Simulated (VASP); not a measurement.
# C41O in VASP: a series of runs, part 2 of 2

VASP 6.6.1. The steps go on from the part before.

## 4. Single point, PBE+D3(BJ)

The input, INCAR:

```
PREC = Accurate ; ENCUT = 520
EDIFF = 1E-6 ; ISMEAR = 0
SIGMA = 0.05 ; LREAL = Auto
LASPH = T ; NELM = 80
ALGO = Normal ; ISIF = 2
LWAVE = F ; LCHARG = T
LDIPOL = T ; IDIPOL = 3
DIPOL = 0.5 0.5 0.285 ; GGA = PE
IVDW = 12 ; LELF = T
LVHAR = T ; LVACPOTAV = T
NBANDS = 112 ; LUSENCCL = F
```

The input, KPOINTS:

```
Automatic mesh
0
Gamma
  4 4 1
```

The input, POSCAR:

```
C41O
1.0
    7.2946484380      0.0000000000      0.0000000000
   -3.3317658956      7.8620301879      0.0000000000
    0.0000000000      0.0000000000     23.5809581711
C O
41 1
Direct
    0.2500899670      0.1666966556      0.1696283913
    0.2500899670      0.6666966556      0.1696283913
    0.7500899670      0.1666966556      0.1696283913
    0.7500899670      0.6666966556      0.1696283913
    0.2499100331      0.3333033444      0.1696283913
    0.2499100331      0.8333033444      0.1696283913
    0.7499100330      0.3333033444      0.1696283913
    0.7499100331      0.8333033444      0.1696283913
    0.2500899670      0.4166966557      0.2218942371
    0.2500899670      0.9166966557      0.2218942371
    0.7500899670      0.4166966557      0.2218942371
    0.7500899670      0.9166966557      0.2218942371
    0.2499100331      0.0833033444      0.2218942371
    0.2499100331      0.5833033444      0.2218942371
    0.7499100331      0.0833033444      0.2218942371
    0.7499100331      0.5833033444      0.2218942371
    0.2500106166      0.1676584830      0.2741412246
    0.2500106166      0.6676584830      0.2741412246
    0.7500106166      0.1676584830      0.2741412246
    0.7500106166      0.6676584830      0.2741412246
    0.2499893834      0.3323415170      0.2741412246
    0.2499893834      0.8323415170      0.2741412246
    0.7499893834      0.3323415170      0.2741412246
    0.7499893834      0.8323415170      0.2741412246
    0.2500643137      0.4183240206      0.3266192408
    0.2500643137      0.9183240206      0.3266192408
    0.7500643137      0.4183240206      0.3266192408
    0.7500643137      0.9183240206      0.3266192408
    0.2499356863      0.0816759794      0.3266192408
    0.2499356863      0.5816759794      0.3266192408
    0.7499356863      0.0816759794      0.3266192408
    0.7499356863      0.5816759794      0.3266192408
    0.2498811848      0.1772167637      0.3744953071
    0.2498811848      0.6772167637      0.3744953071
    0.7498811848      0.1772167637      0.3744953071
    0.7498811848      0.6772167637      0.3744953071
    0.2501188152      0.3227832363      0.3744953071
    0.2501188152      0.8227832363      0.3744953071
    0.7501188152      0.3227832363      0.3744953071
    0.7501188152      0.8227832363      0.3744953071
    0.3748811848      0.3022167637      0.5504847630
    0.3748811848      0.3022167637      0.5017166005
```

Potentials or basis: VASP PAW PBE potentials, release 64 (C, O).

Started as:

```bash
$ cat potpaw_PBE.64/C/POTCAR potpaw_PBE.64/O/POTCAR > POTCAR
$ mpirun -np 1 vasp_std > vasp.out
```

OUTCAR:

```text
PREC = Accurate
   ENCUT = 520
   EDIFF = 1E-6
   ISMEAR = 0
   LREAL = Auto
   LASPH = T
   NELM = 80
   ISIF = 2
   GGA = PE
   IVDW = 12
 IVDW          = 12

 ion  position               nearest neighbor table
   1  0.250  0.167  0.170-  13 1.42   5 1.42
   2  0.250  0.667  0.170-  14 1.42   6 1.42
   3  0.750  0.167  0.170-  15 1.42   7 1.42
   4  0.750  0.667  0.170-  16 1.42   8 1.42
   5  0.250  0.333  0.170-   9 1.42   1 1.42
   6  0.250  0.833  0.170-  10 1.42   2 1.42
   7  0.750  0.333  0.170-  11 1.42   3 1.42
   8  0.750  0.833  0.170-  12 1.42   4 1.42
   9  0.250  0.417  0.222-   5 1.42  14 1.42  21 1.43
  10  0.250  0.917  0.222-   6 1.42  13 1.42  22 1.43
  11  0.750  0.417  0.222-   7 1.42  16 1.42  23 1.43
  12  0.750  0.917  0.222-   8 1.42  15 1.42  24 1.43
  13  0.250  0.083  0.222-   1 1.42  10 1.42  17 1.43
  14  0.250  0.583  0.222-   2 1.42   9 1.42  18 1.43
[... 16 lines left out ...]
  31  0.750  0.082  0.327-  35 1.39  28 1.40  19 1.44
  32  0.750  0.582  0.327-  36 1.39  27 1.40  20 1.44
  33  0.250  0.177  0.374-  37 1.24  29 1.39
  34  0.250  0.677  0.374-  38 1.24  30 1.39
  35  0.750  0.177  0.374-  39 1.24  31 1.39
  36  0.750  0.677  0.374-  40 1.24  32 1.39
  37  0.250  0.323  0.374-  33 1.24  25 1.39
  38  0.250  0.823  0.374-  34 1.24  26 1.39
  39  0.750  0.323  0.374-  35 1.24  27 1.39
  40  0.750  0.823  0.374-  36 1.24  28 1.39
  41  0.375  0.302  0.550-  42 1.15
  42  0.375  0.302  0.502-  41 1.15

  LATTYP: Found a simple monoclinic cell.
 ALAT       =     7.2946484380
 B/A-ratio  =     3.2326380595
 C/A-ratio  =     1.1705654015
 COS(beta)  =    -0.3901884672

  Lattice vectors:

 A1 = (   7.2946484380,   0.0000000000,   0.0000000000)
 A2 = (   0.0000000000,   0.0000000000, -23.5809581711)
 A3 = (  -3.3317658956,   7.8620301879,   0.0000000000)
[... 215 lines left out ...]
  Thomas-Fermi vector in A             =   1.931002
   LORBIT       =      0    0 simple, 1 ext, 2 COOP (PROOUT), +10 PAW based schemes
   GGA     = PE    functional components
   LHFCALC =     F    Hartree Fock is set to
   AEXX    =    0.0000 exact exchange contribution
   IVDW    =    12    specifies the selected vdW correction
   LEPSILON=     F    determine dielectric tensor
   LRPA    =     F    only Hartree local field effects (RPA)
 non-spin polarized calculation
 Gauss-broadening in eV      SIGMA  =   0.05
  energy-cutoff  :      520.00
  volume of cell :     1352.39
 maximum number of plane-waves:     36453
   NGX = 27   NGY = 31   NGZ = 87

 dipolmoment           0.000000      0.000000      0.122266 electrons x Angstroem

 number of electron     169.9999999 magnetization

 dipolmoment           0.000000      0.000000     -0.282774 electrons x Angstroem

 Free energy of the ion-electron system (eV)
  ---------------------------------------------------
  ext. energy  EPLUGINS =         0.00000000
  ---------------------------------------------------
  free energy    TOTEN  =      -344.82206241 eV

  energy without entropy =     -344.80606383  energy(sigma->0) =     -344.81406312

 E-fermi :  -3.2545     XC(G=0):  -3.7257

 val. band max:       -3.2587280521   @ k =   0.5000   0.2500   0.0000
 cond. band min:      -3.2492656961   @ k =  -0.2500   0.2500   0.0000
 fundamental gap:      0.0094623561
 Fermi energy:        -3.2545360915

 k-point     1 :       0.0000    0.0000    0.0000
  band No.  band energies     occupation
      1     -26.9221      2.00000
      2     -22.0194      2.00000
      3     -21.7397      2.00000
      4     -20.6461      2.00000
      5     -20.5211      2.00000
      6     -20.3856      2.00000
[... 989 lines left out ...]
     96      -0.3320      0.00000
     97      -0.3298      0.00000
 [bands above 97 left out]

------------------------ aborting loop because EDIFF is reached ----------------------------------------

 Edisp (eV)   -4.74823

 E8    (eV) :    -1.4122

  FORCE on cell =-STRESS in cart. coord.  units (eV):
  Direction    XX          YY          ZZ          XY          YZ          ZX
  --------------------------------------------------------------------------------------
  -------------------------------------------------------------------------------------
  Total       0.01020    -5.63480   -10.42133     2.38476     0.06157     0.12150
  in kB       0.01209    -6.67558   -12.34620     2.82524     0.07295     0.14394
  external pressure =       -6.34 kB  Pullay stress =        0.00 kB

 VOLUME and BASIS-vectors are now :
 -----------------------------------------------------------------------------
  energy-cutoff  :      520.00
  volume of cell :     1352.39
      direct lattice vectors                 reciprocal lattice vectors
     7.294648438  0.000000000  0.000000000     0.137086798  0.058094552 -0.000000000
    -3.331765896  7.862030188  0.000000000     0.000000000  0.127193610  0.000000000
     0.000000000  0.000000000 23.580958171     0.000000000 -0.000000000  0.042407098

 POSITION                                       TOTAL-FORCE (eV/Angst)
 -----------------------------------------------------------------------------------
      1.26892      1.31057      4.00000        -2.577595      6.079889      1.101745
     -0.39696      5.24159      4.00000        -2.574678      6.075196      1.103614
      4.91625      1.31057      4.00000        -2.574420      6.075375      1.103066
      3.25037      5.24159      4.00000        -2.574883      6.074814      1.103266
      0.71252      2.62044      4.00000         2.577280     -6.080173      1.101797
     -0.95337      6.55146      4.00000         2.574876     -6.075200      1.103657
[... 34 lines left out ...]
      1.72771      2.37604     12.98096        -0.011747     -0.006142     -0.724906
      1.72771      2.37604     11.83096         0.047876      0.028787      0.838274
 -----------------------------------------------------------------------------------
    total drift:                               -0.007750     -0.001332     -0.082170

  FREE ENERGIE OF THE ION-ELECTRON SYSTEM (eV)
  ---------------------------------------------------
  free  energy   TOTEN  =      -349.5702896982 eV

  energy  without entropy=     -349.5542911174  energy(sigma->0) =     -349.56229041

 vacuum level on the upper side and lower side of the slab         2.364         3.257
```

Run time: 5.9 min. Hardware: 1 × NVIDIA H100 80GB with 1 thread of AMD EPYC 7R13 (Zen 3), shared host; peak memory 2.4 GiB.

Results:

```
Free energy                : -349.5703 eV
Largest force              : 6.695 eV/Å
Band gap on the k mesh     : 0.01 eV (least direct gap 0.03 eV)
Dispersion energy per atom : -0.113 eV
```

Forces on the atoms (eV/Å):
```
C   -2.578  6.080  1.102
C   -2.575  6.075  1.104
C   -2.574  6.075  1.103
C   -2.575  6.075  1.103
C    2.577 -6.080  1.102
C    2.575 -6.075  1.104
C    2.575 -6.075  1.103
C    2.575 -6.075  1.103
C   -0.159  0.378 -1.155
C   -0.161  0.380 -1.158
C   -0.161  0.380 -1.156
C   -0.161  0.380 -1.157
C    0.162 -0.377 -1.156
C    0.161 -0.380 -1.158
C    0.161 -0.380 -1.156
C    0.161 -0.380 -1.157
C    0.006 -0.007  0.007
C    0.001 -0.003  0.017
C    0.003 -0.005  0.017
C    0.002 -0.005  0.017
C    0.000  0.007  0.007
C   -0.001  0.003  0.017
C   -0.002  0.005  0.017
C   -0.002  0.005  0.017
C    0.009  0.001  0.006
C    0.000  0.020 -0.012
C    0.001  0.020 -0.007
C    0.003  0.020 -0.010
C   -0.014  0.002  0.002
C   -0.004 -0.022 -0.012
C   -0.002 -0.018 -0.010
C   -0.002 -0.021 -0.009
C    0.010 -0.073 -0.015
C    0.034 -0.078  0.048
C    0.034 -0.079  0.053
C    0.035 -0.081  0.049
C   -0.048  0.048 -0.029
C   -0.033  0.078  0.048
C   -0.035  0.079  0.048
C   -0.035  0.080  0.050
C   -0.012 -0.006 -0.725
O    0.048  0.029  0.838
```

Levels at points of the mesh, in eV from the valence-band top:
```
           k point  band 82  band 83  band 84  band 85  band 86  band 87  band 88  band 89
(0.00, 0.00, 0.00)    -0.86    -0.80    -0.20    -0.02     0.04     0.58     0.64     0.73
(0.50, 0.00, 0.00)    -0.91    -0.91    -0.14    -0.13     0.24     0.25     0.83     0.84
(0.00, 0.50, 0.00)    -1.03    -1.03    -1.02    -1.02     0.58     0.58     0.61     0.61
(0.50, 0.50, 0.00)    -1.11    -1.11    -0.76    -0.76     0.48     0.48     0.70     0.70
```

## 5. Single point, PBE+D3(BJ)

The input, INCAR:

```
PREC     = Accurate       # precision mode
ENCUT    = 520            # plane-wave cutoff, eV
EDIFF    = 1E-7           # SCF threshold, eV
ISMEAR   = 0              # smearing method
SIGMA    = 0.05           # smearing width, eV
LREAL    = Auto         
LASPH    = T              # aspherical terms in the spheres
NELM     = 100            # most SCF steps
ALGO     = Normal         # electronic algorithm
ISIF     = 2              # what is computed and relaxed
LWAVE    = F              # write WAVECAR
LCHARG   = T              # write CHGCAR
LDIPOL   = T            
IDIPOL   = 3            
DIPOL    = 0.5 0.5 0.285
GGA      = PE             # functional
IVDW     = 12             # dispersion correction
LELF     = T              # ELF
LVHAR    = T            
LVACPOTAV= T            
NBANDS   = 112            # bands
LUSENCCL = F
```

The input, KPOINTS:

```
regular mesh
0
Gamma
  4 4 1
```

The input, POSCAR:

```
C41O
1.0
    7.2946484380      0.0000000000      0.0000000000
   -3.3317658956      7.8620301879      0.0000000000
    0.0000000000      0.0000000000     23.5809581752
C O
41 1
Direct
    0.2500899670      0.1666966556      0.1696283913
    0.2500899670      0.6666966556      0.1696283913
    0.7500899670      0.1666966556      0.1696283913
    0.7500899670      0.6666966556      0.1696283913
    0.2499100331      0.3333033444      0.1696283913
    0.2499100331      0.8333033444      0.1696283913
    0.7499100330      0.3333033444      0.1696283913
    0.7499100331      0.8333033444      0.1696283913
    0.2500899670      0.4166966557      0.2218942371
    0.2500899670      0.9166966557      0.2218942371
    0.7500899670      0.4166966557      0.2218942371
    0.7500899670      0.9166966557      0.2218942371
    0.2499100331      0.0833033444      0.2218942371
    0.2499100331      0.5833033444      0.2218942371
    0.7499100331      0.0833033444      0.2218942371
    0.7499100331      0.5833033444      0.2218942371
    0.2500106167      0.1676584830      0.2741412246
    0.2500106167      0.6676584830      0.2741412246
    0.7500106167      0.1676584830      0.2741412246
    0.7500106167      0.6676584830      0.2741412246
    0.2499893833      0.3323415170      0.2741412246
    0.2499893833      0.8323415170      0.2741412246
    0.7499893833      0.3323415170      0.2741412246
    0.7499893833      0.8323415170      0.2741412246
    0.2500643134      0.4183240205      0.3266192410
    0.2500643134      0.9183240205      0.3266192410
    0.7500643134      0.4183240205      0.3266192410
    0.7500643134      0.9183240205      0.3266192410
    0.2499356866      0.0816759795      0.3266192410
    0.2499356866      0.5816759795      0.3266192410
    0.7499356866      0.0816759795      0.3266192410
    0.7499356866      0.5816759795      0.3266192410
    0.2498811853      0.1772167639      0.3744953072
    0.2498811853      0.6772167639      0.3744953072
    0.7498811853      0.1772167639      0.3744953072
    0.7498811853      0.6772167639      0.3744953072
    0.2501188147      0.3227832361      0.3744953072
    0.2501188147      0.8227832361      0.3744953072
    0.7501188147      0.3227832361      0.3744953072
    0.7501188147      0.8227832361      0.3744953072
    0.4998811853      0.5522167639      0.5504847631
    0.4998811853      0.5522167639      0.5017166006
```

Started as:

```bash
$ cat potpaw_PBE.64/C/POTCAR potpaw_PBE.64/O/POTCAR > POTCAR
$ mpirun -np 1 vasp_std > vasp.out
```

Wall time 5.2 min (1 × NVIDIA H100 80GB with 1 thread of AMD EPYC 7R13 (Zen 3), shared host); peak memory 2.4 GiB.

It converged, with:

- Free energy: -349.6087 eV
- Largest force: 6.693 eV/Å
- Band gap on the k mesh: 0.01 eV (least direct gap 0.03 eV)
- Dispersion energy per atom: -0.113 eV

Forces on the atoms (eV/Å):
```
C   -2.578  6.076  1.103
C   -2.574  6.077  1.103
C   -2.574  6.077  1.103
C   -2.578  6.078  1.103
C    2.577 -6.076  1.103
C    2.574 -6.077  1.103
C    2.574 -6.077  1.103
C    2.578 -6.077  1.103
C   -0.162  0.380 -1.156
C   -0.161  0.380 -1.157
C   -0.161  0.381 -1.157
C   -0.163  0.378 -1.156
C    0.162 -0.379 -1.157
C    0.161 -0.380 -1.156
C    0.161 -0.380 -1.157
C    0.161 -0.380 -1.156
C    0.003 -0.006  0.015
C    0.002 -0.003  0.016
C    0.002 -0.004  0.017
C    0.000 -0.003  0.014
C   -0.001  0.004  0.016
C   -0.003  0.005  0.016
C   -0.002  0.004  0.016
C   -0.004  0.007  0.013
C    0.003  0.024  0.003
C    0.002  0.018 -0.010
C    0.002  0.022 -0.008
C    0.010  0.011 -0.007
C   -0.007 -0.015 -0.009
C    0.000 -0.022 -0.002
C   -0.001 -0.020 -0.010
C   -0.006 -0.020  0.007
C    0.035 -0.068  0.058
C    0.029 -0.070  0.041
C    0.031 -0.075  0.048
C    0.038 -0.052  0.020
C   -0.034  0.060  0.032
C   -0.029  0.073  0.054
C   -0.033  0.076  0.047
C   -0.033  0.071  0.054
C    0.007 -0.005 -0.737
O   -0.008 -0.009  0.724
```

Levels at points of the mesh, in eV from the valence-band top:
```tsv
k point	band 81	band 82	band 83	band 84	band 85	band 86	band 87	band 88	band 89	band 90
(0.00, 0.00, 0.00)	-0.94	-0.87	-0.80	-0.20	-0.02	0.04	0.58	0.64	0.74	0.94
(0.50, 0.00, 0.00)	-1.25	-0.91	-0.91	-0.14	-0.13	0.24	0.24	0.83	0.84	1.07
(0.00, 0.50, 0.00)	-1.32	-1.03	-1.03	-1.02	-1.02	0.58	0.58	0.61	0.61	1.46
(0.50, 0.50, 0.00)	-1.21	-1.11	-1.11	-0.76	-0.76	0.48	0.48	0.70	0.70	1.36
```

## 6. Single point, PBE+D3(BJ)

The input, INCAR:

```
SYSTEM = C41O
PREC = Accurate ; ENCUT = 520
EDIFF = 1E-6 ; ISMEAR = 0
SIGMA = 0.05 ; LREAL = Auto
LASPH = .True. ; NELM = 60
ALGO = Normal ; ISIF = 2
LWAVE = .False. ; LCHARG = .False.
LDIPOL = .True. ; IDIPOL = 3
DIPOL = 0.5 0.5 0.285 ; GGA = PE
IVDW = 12 ; NBANDS = 112
LUSENCCL = .False.
```

The input, KPOINTS:

```
Automatic mesh
0
Gamma
  4 4 1
  0 0 0
```

POSCAR is that of step 5.

Potentials or basis: VASP PAW PBE potentials, release 64 (C, O).

Started as:

```bash
$ cat potpaw_PBE.64/C/POTCAR potpaw_PBE.64/O/POTCAR > POTCAR
$ mpirun -np 1 vasp_std > vasp.out
```

Run time: 3.3 min. Hardware: 1 × NVIDIA H100 80GB with 1 thread of AMD EPYC 7R13 (Zen 3), shared host; peak memory 2.3 GiB.

Results (log left out):

```
Free energy                : -349.6087 eV
Largest force              : 6.693 eV/Å
Band gap on the k mesh     : 0.01 eV (least direct gap 0.03 eV)
Dispersion energy per atom : -0.113 eV
```

Forces in eV/Å, atoms in the order of the input:
```
C   -2.578  6.076  1.103
C   -2.574  6.077  1.103
C   -2.574  6.077  1.103
C   -2.578  6.078  1.103
C    2.577 -6.076  1.103
C    2.574 -6.077  1.103
C    2.574 -6.077  1.103
C    2.578 -6.077  1.103
C   -0.162  0.380 -1.156
C   -0.161  0.380 -1.157
C   -0.161  0.381 -1.157
C   -0.163  0.378 -1.156
C    0.162 -0.379 -1.157
C    0.161 -0.380 -1.156
C    0.161 -0.380 -1.157
C    0.161 -0.380 -1.156
C    0.003 -0.006  0.015
C    0.002 -0.003  0.016
C    0.002 -0.004  0.017
C    0.000 -0.003  0.014
C   -0.001  0.004  0.016
C   -0.003  0.005  0.016
C   -0.002  0.004  0.016
C   -0.004  0.007  0.013
C    0.003  0.024  0.003
C    0.002  0.018 -0.010
C    0.002  0.022 -0.008
C    0.010  0.011 -0.007
C   -0.007 -0.015 -0.009
C    0.000 -0.022 -0.002
C   -0.001 -0.020 -0.010
C   -0.006 -0.020  0.007
C    0.035 -0.068  0.058
C    0.029 -0.070  0.041
C    0.031 -0.075  0.048
C    0.038 -0.052  0.020
C   -0.034  0.060  0.032
C   -0.029  0.073  0.054
C   -0.033  0.076  0.047
C   -0.033  0.071  0.054
C    0.007 -0.005 -0.737
O   -0.008 -0.009  0.725
```

Levels at points of the mesh, in eV from the valence-band top:
| k point | band 83 | band 84 | band 85 | band 86 | band 87 | band 88 |
| --- | --- | --- | --- | --- | --- | --- |
| (0.00, 0.00, 0.00) | -0.80 | -0.20 | -0.02 | 0.04 | 0.58 | 0.64 |
| (0.50, 0.00, 0.00) | -0.91 | -0.14 | -0.13 | 0.24 | 0.24 | 0.83 |
| (0.00, 0.50, 0.00) | -1.03 | -1.02 | -1.02 | 0.58 | 0.58 | 0.61 |
| (0.50, 0.50, 0.00) | -1.11 | -0.76 | -0.76 | 0.48 | 0.48 | 0.70 |

## 7. The runs side by side

```csv
cell,gap on the mesh (eV),largest force (eV/Å)
"as given, atomic positions A",0.01,6.70
"as given, atomic positions B",0.01,6.69
"as given, atomic positions C",0.01,6.70
"as given, atomic positions D",0.01,6.69
```

Alike in all rows: task single point; level PBE+D3(BJ); potentials or basis VASP PAW PBE potentials, release 64 (C, O); no spin polarisation; k mesh 4 × 4 × 1; cutoff (eV) 520; smearing gaussian 0.05 eV.

Total energies depend on the potentials used, so only differences within one code and one set of settings carry meaning.
